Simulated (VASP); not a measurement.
A run of VASP 6.6.1 is set up as follows.

Contents of INCAR:

```
PREC = Accurate ; ENCUT = 520
EDIFF = 1E-6 ; ISMEAR = 0
SIGMA = 0.1 ; LREAL = False
LASPH = True ; NELM = 80
ALGO = Fast ; ISIF = 2
LWAVE = False ; LCHARG = False
LDIPOL = True ; IDIPOL = 3
DIPOL = 0.5 0.5 0.342 ; GGA = PE
IBRION = 2 ; NSW = 36
EDIFFG = -0.025
```

File KPOINTS:

```
regular mesh
0
Gamma
  9 7 1
```

File POSCAR:

```
Ti4O
1.0
    2.9075446938      0.0000000000      0.0000000000
    0.0000000000      4.1118891392      0.0000000000
    0.0000000000      0.0000000000     19.6535692687
Ti O
4 1
Selective dynamics
Direct
    0.5000000000      0.5000000000      0.2035253722  F F F
    0.0000000000      0.0000000000      0.2774952616  F F F
    0.5000000000      0.5000000000      0.3439484703  F F F
    0.0000000000      0.0000000000      0.4148645550  F F F
    0.5000000000      0.2000000000      0.4677811518  F F T
```

Potentials or basis: VASP PAW PBE potentials, release 64 (Ti_sv, O).

The run is started by

```console
$ cat potpaw_PBE.64/Ti_sv/POTCAR potpaw_PBE.64/O/POTCAR > POTCAR
$ mpirun -np 1 vasp_std > vasp.out
```

Task: Estimate the energy gained by relaxing.

Result: 103.7 meV/atom.

Task: What does it give for the band gap on the k mesh?

Result: Zero (bands 27 and 28 overlap by 0.66 eV).

The path:
```tsv
step	energy change (eV)	largest force on free atoms (eV/Å)	pressure (GPa)
1	0.0000	3.1601	-1.46
2	-0.3753	1.7206	-0.35
3	-0.5180	0.1165	0.91
4	-0.5187	0.0005	1.01
```

The PBE relaxation behind this (5 atoms in its input) took 29 min on one MPI rank of virtual AMD Turin. The host was shared with other jobs, which can slow a run.
